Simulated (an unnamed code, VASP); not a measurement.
# Two plane-wave programs on HfBF

```xyz
6
Lattice="3.5165 0.0000 0.0000 0.0000 3.5165 0.0000 0.0000 0.0000 6.6713" Properties=species:S:1:pos:R:3 pbc="T T T"
Hf    1.7582    1.7582    0.0000
Hf    0.0000    0.0000    0.0000
B     1.7582    0.0000    1.6550
B     0.0000    1.7582    5.0162
F     0.0000    1.7582    2.3179
F     1.7582    0.0000    4.3533
```

Change from the starting cell: species swapped into the TmTiGe type (P4/nmm, No. 129).

Alike in both runs: task single point; functional PBE; k mesh 6 × 6 × 4; occupations gaussian, width 0.1 eV; no spin polarisation.

|  | VASP | unnamed code |
| --- | --- | --- |
| version | VASP 6.6.1 | unnamed code |
| potentials or method | VASP PAW PBE potentials, release 64 (Hf_pv, B, F) | scalar-relativistic, plane waves, PAW |
| plane-wave cutoff (eV) | 520 | 420 |
| valence electrons in the cell | 40 | 72 |

The unnamed code gave:

| Quantity | Value |
| --- | --- |
| gap on the k mesh at the Fermi level (eV) | none |
| pressure (GPa) | 20.7 |
| traceless stress, the component that is largest in VASP (GPa) | -36.40 |
| rms of the force components (eV/Å) | 0.230 |

Question: Which values does VASP return?

Answer: gap on the k mesh at the Fermi level (eV): none; pressure (GPa): 19.9; traceless stress, the component that is largest in VASP (GPa): -36.16; rms of the force components (eV/Å): 0.238.

Atom by atom the forces differ by 0.010 eV/Å (rms over components). A gap of «none» marks a metal or a gap that the smearing closes. VASP's potentials hold 40 valence electrons a cell and the unnamed code's 72, so a difference there can come from the potentials and not from the codes.

Neither program's run includes spin-orbit coupling.

Time and hardware:

|  | VASP | unnamed code |
| --- | --- | --- |
| wall time | not given | 7.5 s |
| run on | 1 core | 1 thread |
| processor | virtual AMD Turin | Arm Neoverse V1 |
| launch command | `mpirun -np 1 vasp_std > vasp.out` | `dft run input.yaml --threads 1 --pin off --max-ram 2560MiB --backend cpu --events-out ev --progress --plain --runs-dir out` |

Each time is that of a single run on a host shared with other jobs, which can slow it. A run may also have computed things that aren't shown. The unnamed code was a development build.
